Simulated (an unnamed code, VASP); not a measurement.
Bi3Pt: VASP beside the unnamed code

The input INCAR:

```
SYSTEM = Bi3Pt
  ALGO = Fast
  EDIFF = 1E-7
  EDIFFG = -0.01
  ENCUT = 600
  GGA = PE
  IBRION = 2
  ISIF = 3
  ISMEAR = 0
  LASPH = .TRUE.
  LCHARG = .FALSE.
  LREAL = .FALSE.
  LWAVE = .FALSE.
  NELM = 80
  NSW = 100
  PREC = Accurate
  SIGMA = 0.1
```

KPOINTS

```
k-points
0
G
  10 10 10
  0 0 0
```

File POSCAR:

```
Bi3Pt
1.0
    4.7488447600      0.0000000000      0.0000000000
    0.0000000000      4.7488447600      0.0000000000
    0.0000000000      0.0000000000      4.7488447600
Bi Pt
3 1
Direct
    0.0000000000      0.5000000000      0.5000000000
    0.5000000000      0.0000000000      0.5000000000
    0.5000000000      0.5000000000      0.0000000000
    0.0000000000      0.0000000000      0.0000000000
```

Input for the unnamed code:

```yaml
crystal:
  lattice:
    - [4.74884476, 0.0, 0.0]
    - [0.0, 4.74884476, 0.0]
    - [0.0, 0.0, 4.74884476]
  atoms:
    - { symbol: Bi, position: [0.0, 0.5, 0.5] }
    - { symbol: Bi, position: [0.5, 0.0, 0.5] }
    - { symbol: Bi, position: [0.5, 0.5, 0.0] }
    - { symbol: Pt, position: [0.0, 0.0, 0.0] }
basis:
  ecutwfc: 420
kpoints:
  mp_grid: { grid: [10, 10, 10] }
hamiltonian:
  xc: pbe
scf:
  occupations: { method: gaussian, width: 0.1 }
output:
  forces: true
  stress: true
  eigenvalues: true
  write_density: true
  write_potential: true
  elf: true
  volumetric_format: npy
relax:
  adjacent_minimum: "off"
  f_tol: 0.01
  max_steps: 80
  cell: { stress_tol: 0.05 }
```

Change from the starting cell: species swapped into the VIr3 type (Pm-3m, No. 221).

Alike in both runs: task relaxation of cell and atoms; functional PBE; k mesh 10 × 10 × 10; occupations gaussian, width 0.1 eV; no spin polarisation.

|  | VASP | unnamed code |
| --- | --- | --- |
| version | VASP 6.6.1 | unnamed code |
| potentials or method | VASP PAW PBE potentials, release 64 (Bi_d, Pt) | scalar-relativistic, plane waves, PAW |
| plane-wave cutoff (eV) | 600 | 420 |
| valence electrons in the cell | 55 | 63 |

VASP gave:

* gap on the k mesh at the Fermi level, each at its own relaxed structure (eV): none
* relaxed volume (Å³/atom): 26.54
* relaxed length of the cell vector where the two differ most in proportion (Å): 4.735

Estimate the unnamed code's values.

gap on the k mesh at the Fermi level, each at its own relaxed structure (eV): none; relaxed volume (Å³/atom): 26.55; relaxed length of the cell vector where the two differ most in proportion (Å): 4.736.

A gap of «none» marks a metal or a gap that the smearing closes. VASP's potentials hold 55 valence electrons a cell and the unnamed code's 63, so a difference there can come from the potentials and not from the codes.

Spin-orbit coupling is off throughout.

Time and hardware:

- unnamed code: 52 s of wall time on 1 thread of an Arm Neoverse V2, started by `dft run input.yaml --threads 1 --pin off --max-ram 2048MiB --backend cpu --events-out ev --progress --plain --runs-dir out`.

Each run was timed once on a host shared with other jobs, which can slow it. The unnamed code's time covers its whole relaxation, of 4 steps. The unnamed code was a development build. These times show the scale of the cost.
